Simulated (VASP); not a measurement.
A run of VASP 6.6.1 is set up as follows.

The input INCAR:

```
ALGO     = Normal         # electronic algorithm
EDIFF    = 1E-6           # SCF threshold, eV
ENCUT    = 520            # plane-wave cutoff, eV
GGA      = PE             # functional
ISIF     = 2              # what is computed and relaxed
ISMEAR   = 0              # smearing method
ISPIN    = 2              # spin polarisation
LASPH    = True           # aspherical terms in the spheres
LCHARG   = False          # write CHGCAR
LORBIT   = 11             # projections on sites
LREAL    = False          # projectors in reciprocal space
LWAVE    = False          # write WAVECAR
MAGMOM   = 0 0 0 1 1 1    # initial moments
NBANDS   = 30             # bands
NELM     = 150            # most SCF steps
PREC     = Accurate       # precision mode
SIGMA    = 0.1            # smearing width, eV
```

File KPOINTS:

```
k-points
0
Gamma
  8 8 8
```

POSCAR

```
Al2GaN3
1.0
   -1.6812184300      1.6812184300      7.1328057100
    1.6812184300     -1.6812184300      7.1328057100
    1.6812184300      1.6812184300     -7.1328057100
Al Ga N
2 1 3
Direct
    0.8333333300      0.8333333300      0.0000000000
    0.1666666700      0.1666666700      0.0000000000
    0.5000000000      0.5000000000      0.0000000000
    0.6666666700      0.6666666700      0.0000000000
    0.3333333300      0.3333333300      0.0000000000
    0.0000000000      0.0000000000      0.0000000000
```

Potentials or basis: VASP PAW PBE potentials, release 64 (Al, Ga_d, N).

The run is started by

```console
$ cat potpaw_PBE.64/Al/POTCAR potpaw_PBE.64/Ga_d/POTCAR potpaw_PBE.64/N/POTCAR > POTCAR
$ mpirun -np 1 vasp_std > vasp.out
```

(1) What does it give for the pressure?

(2) Predict the largest force.

(3) Estimate the band gap on the k mesh.

## Answers

(1) -39.5 GPa.

(2) 0.396 eV/Å.

(3) zero (filled and empty bands overlap).

Cost: a run of the PBE single point behind this (6 atoms in its input) took 6.7 min (wall time) on one MPI rank of Intel Xeon 6975P-C (Granite Rapids). The host was shared, so the time is rough.
